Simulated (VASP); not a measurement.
AgCl: single point with PBE+D3(BJ)

Crystal: AgCl.

```xyz
2
Lattice="0.0000 2.7350 2.7350 2.7350 0.0000 2.7350 2.7350 2.7350 0.0000" Properties=species:S:1:pos:R:3 pbc="T T T"
Ag    0.0000    0.0000    0.0000
Cl    2.7350    2.7350    2.7350
```

```yaml
Program: VASP 6.6.1
Task: single point
Functional: PBE
Dispersion: D3(BJ)
Potentials_or_basis: VASP PAW PBE potentials, release 64 (Ag, Cl)
Cutoff: 500 eV
k_mesh: 6 × 6 × 6
Occupations: gaussian, width 0.1 eV
Spin: no spin polarisation
```

```json
{
  "Pressure": "1.0 GPa",
  "Band gap on the k mesh": "0.90 eV (least direct gap 3.40 eV)",
  "Dispersion energy per atom": "-0.346 eV"
}
```

Levels at points of the mesh, in eV from the valence-band top:
```tsv
k point	band 6	band 7	band 8	band 9	band 10	band 11	band 12	band 13
(0.00, 0.00, 0.00)	-2.57	-2.50	-2.50	-2.50	0.90	10.84	10.84	10.84
(0.50, 0.00, 0.00)	-2.21	-1.87	0.00	0.00	4.13	6.77	7.59	7.59
(0.50, 0.50, 0.00)	-2.36	-2.08	-2.08	-1.96	2.31	7.96	8.77	11.73
```

Run time: 9.3 s on 1 thread of Intel Xeon 8481C, on a shared host, peak memory 0.17 GiB.

A k mesh can miss the band edges. As with any semilocal functional, this PBE gap is likely too small.
